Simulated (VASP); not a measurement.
# WS2: single point with PBEsol

The system is WS2, a slab with vacuum.

```xyz
3
Lattice="3.1860 0.0000 0.0000 -1.5930 2.7592 0.0000 0.0000 0.0000 21.3400" Properties=species:S:1:pos:R:3 pbc="T T T"
S     1.5930    0.9197    7.4434
S     1.5930    0.9197   10.5588
W     0.0000    1.8395    9.0010
```

```
Program                : VASP 6.6.1
Task                   : single point
Functional             : PBEsol
Potentials or basis    : VASP PAW PBE potentials, release 64 (S, W_sv)
Cutoff                 : 400 eV
k mesh                 : 12 × 12 × 1
Occupations            : gaussian, width 0.04 eV
Spin                   : no spin polarisation
Dipole correction      : yes
Further INCAR settings : ALGO = Normal; EDIFF = 1e-06; NBANDS = 20; NELMDL = -8
```

```yaml
Largest_force: 0.087 eV/Å
Band_gap_on_the_k_mesh: 1.76 eV (least direct gap 1.77 eV)
```

Forces in eV/Å, atoms in the order of the input:
```
S    0.000  0.000  0.087
S    0.000  0.000 -0.087
W    0.000  0.000  0.000
```

Levels at points of the mesh, in eV from the valence-band top:
| k point | band 9 | band 10 | band 11 | band 12 | band 13 | band 14 | band 15 | band 16 | band 17 | band 18 |
| --- | --- | --- | --- | --- | --- | --- | --- | --- | --- | --- |
| (0.00, 0.00, 0.00) | -2.91 | -2.06 | -1.66 | -1.66 | 0.00 | 2.88 | 2.88 | 3.09 | 3.09 | 4.99 |
| (0.50, 0.00, 0.00) | -4.44 | -3.45 | -2.09 | -1.29 | -0.93 | 2.82 | 3.29 | 4.05 | 4.78 | 5.06 |

It took 68 s on 1 thread of Intel Xeon 8481C (shared host), peak memory 0.27 GiB.

Caveat: the PAW data sets were made with another functional, which shifts forces and pressure a little; spin-orbit coupling is left out, which moves the levels of the heavy elements.
